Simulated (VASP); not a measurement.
The system is Yb.

```xyz
1
Lattice="0.0000 2.7431 2.7431 2.7431 0.0000 2.7431 2.7431 2.7431 0.0000" Properties=species:S:1:pos:R:3 pbc="T T T"
Yb    0.0000    0.0000    0.0000
```

| Item | Value |
| --- | --- |
| Program | VASP 6.6.1 |
| Task | relaxation of cell and atoms |
| Functional | LDA |
| Potentials or basis | VASP PAW PBE potentials, release 64 (Yb) |
| Cutoff | 600 eV |
| k mesh | 8 × 8 × 8 |
| Occupations | gaussian, width 0.15 eV |
| Spin | no spin polarisation |

At the start: pressure -4.7 GPa; volume 41.28 Å³/atom.

Question: How do energy, volume and symmetry change on relaxing?

Answer: Over 4 steps the energy falls by 222.7 meV/atom and the volume is 29.21 Å³/atom (-29.2 %); space group Fm-3m (No. 225, to 0.1 Å) before and after.

The path:
| step | energy change (eV) | largest force (eV/Å) | pressure (GPa) | volume (Å³) |
| --- | --- | --- | --- | --- |
| 1 | 0.0000 | 0.0000 | -4.65 | 41.28 |
| 2 | -0.1697 | 0.0000 | -3.13 | 34.53 |
| 3 | -0.2220 | 0.0000 | -0.72 | 30.24 |
| 4 | -0.2227 | 0.0000 | 0.01 | 29.21 |

Final structure:
```
Yb
1.0
     0.00000    2.44438    2.44438
     2.44438    0.00000    2.44438
     2.44438    2.44438    0.00000
Yb
1
Direct
  0.00000 0.00000 0.00000
```

Caveat: the volume moved by over 15 % at a fixed basis, so the end points are rough; the PAW data sets were made with another functional, which shifts forces and pressure a little.

Timing: the LDA cell relaxation behind this needed 2.5 min (wall time) on one MPI rank of Intel Xeon (Emerald Rapids). The command was `mpirun -np 1 vasp_std > vasp.out`. The host was shared with other jobs.
